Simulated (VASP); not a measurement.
A run of VASP 6.6.1:

INCAR

```
PREC = Accurate
ENCUT = 1000
EDIFF = 1E-6
ISMEAR = 0
SIGMA = 0.2
LREAL = False
LASPH = True
NELM = 300
ALGO = All
ISIF = 2
LWAVE = False
LCHARG = True
GGA = PE
LVHAR = True
NBANDS = 26
GGA_COMPAT = False
LMAXMIX = 6
ISEARCH = 1
KPAR = 4
```

File KPOINTS:

```
regular mesh
0
Gamma
  5 5 5
```

File POSCAR:

```
LiLaCdAs2
1.0
   -2.3741064355      2.3741064355      6.2948669630
    2.3741064355     -2.3741064355      6.2948669630
    2.3741064355      2.3741064355     -6.2948669630
Li La Cd As
1 1 1 2
Direct
    0.0000000000      0.0000000000      0.0000000000
    0.7500000000      0.2500000000      0.5000000000
    0.2500000000      0.7500000000      0.5000000000
    0.6143189728      0.6143189728      0.0000000000
    0.3856810272      0.3856810272      0.0000000000
```

Potentials or basis: VASP PAW PBE potentials, release 64 (Li_sv, La, Cd, As).

Command:

```sh
$ cat potpaw_PBE.64/Li_sv/POTCAR potpaw_PBE.64/La/POTCAR potpaw_PBE.64/Cd/POTCAR potpaw_PBE.64/As/POTCAR > POTCAR
$ mpirun -np 4 vasp_std > vasp.out
```

Hardware: 4 MPI ranks on Intel(R) Xeon(R) Platinum 8488C (Sapphire Rapids) (shared host).

**Question.** Estimate the wall time of this run.

**Answer.** Wall time 6.3 min on 4 MPI ranks on Intel(R) Xeon(R) Platinum 8488C (Sapphire Rapids), on a shared host, peak memory 1.3 GiB a rank. Counts: scf iterations 44, k points 18.
